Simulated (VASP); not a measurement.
**Na: single point with PBE**

Na:

```
Na
1.0
     3.69010    0.00000    0.00000
    -1.84505    3.19572    0.00000
     0.00000    0.00000    6.02837
Na
2
Direct
  0.33333 0.66667 0.25000
  0.66667 0.33333 0.75000
```

This isn't the form of Na at room conditions, which is bcc.

| Property | Result |
| --- | --- |
| Program | VASP 6.6.1 |
| Task | single point |
| Functional | PBE |
| Potentials or basis | VASP PAW PBE potentials, release 64 (Na_pv) |
| Cutoff | 520 eV |
| k mesh | 13 × 13 × 7 |
| Occupations | fermi-dirac, width 0.05 eV |
| Spin | no spin polarisation |
| Dipole correction | no |
| Further INCAR settings | ALGO = Normal; EDIFF = 1e-06; NBANDS = 14 |

| Quantity | Value |
| --- | --- |
| Pressure | 0.3 GPa |
| Band gap on the k mesh | zero (bands 7 and 8 overlap by 3.46 eV) |

Stress tensor (GPa, compression positive):
```
0.30 0.00 0.00
0.00 0.30 0.00
0.00 0.00 0.44
```

Levels at points of the mesh, in eV from the Fermi level:
```tsv
k point	band 4	band 5	band 6	band 7	band 8	band 9	band 10	band 11
(0.00, 0.00, 0.00)	-24.86	-24.86	-24.86	-3.36	0.56	1.01	10.23	10.23
```

It took 44 s on 1 thread of Oxide Virtual Turin-like Processor, with other jobs on the host, peak memory 0.17 GiB.
